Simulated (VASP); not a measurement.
Runs of VASP 6.6.1 on KBr. It takes space group F-43m (No. 216, cubic). The conventional cell has a = 7.377 Å, b = 7.377 Å, c = 7.377 Å, α = 90.00°, β = 90.00°, γ = 90.00°. Within 4.2 Å of K (site symmetry -43m) lie 4 Br at 3.19 Å. Br (site symmetry -43m) has 4 K at 3.19 Å within 4.2 Å. 

```csv
level,potentials or basis,k mesh,cutoff (eV),grid for exact exchange (PRECFOCK),share of exact exchange,screening parameter,gap on the mesh (eV),pressure (GPa)
r2SCAN,"VASP PAW PBE potentials, release 64 (K_sv, Br)",4 × 4 × 4,550,-,-,-,(a),0.0
PBE,"VASP PAW PBE potentials, release 64 (K_sv, Br)",4 × 4 × 4,500,-,-,-,4.28,0.3
LDA,"VASP PAW LDA potentials, release 64 (K_sv, Br)",2 × 2 × 2,500,-,-,-,3.97,-0.9
HSE06,"VASP PAW PBE potentials, release 64 (K_sv, Br)",4 × 4 × 4,400,Normal,0.25,0.2079 1/Å,5.39,(b)
PBE,"VASP PAW PBE potentials, release 64 (K_sv, Br)",6 × 6 × 6,500,-,-,-,4.28,0.3
```

Alike in all rows: task single point; no spin polarisation; cell as given; smearing gaussian 0.01 eV.

**Question.** Estimate the missing entries.

**Answer.** (a) 4.84; (b) 0.2.

Caveats: some runs use coarse meshes; the structure was generated, so it needn't be the stable form of KBr; the PAW data sets were made with another functional, which shifts forces and pressure a little (at least some runs).

A k mesh can miss the band edges, and the runs leave out spin-orbit coupling on Br.

Wall times with 2 atoms in the input: LDA single point, 6.2 s; PBE single point (2 runs), 13 to 23 s each; r2SCAN single point, 53 s; HSE06 single point, 6.3 min. They ran on one MPI rank of Intel Xeon Platinum 8375C (Ice Lake). Launch command: `mpirun -np 1 vasp_std > vasp.out`. This isn't a like-for-like benchmark. The hosts were shared with other jobs, which can slow a run.
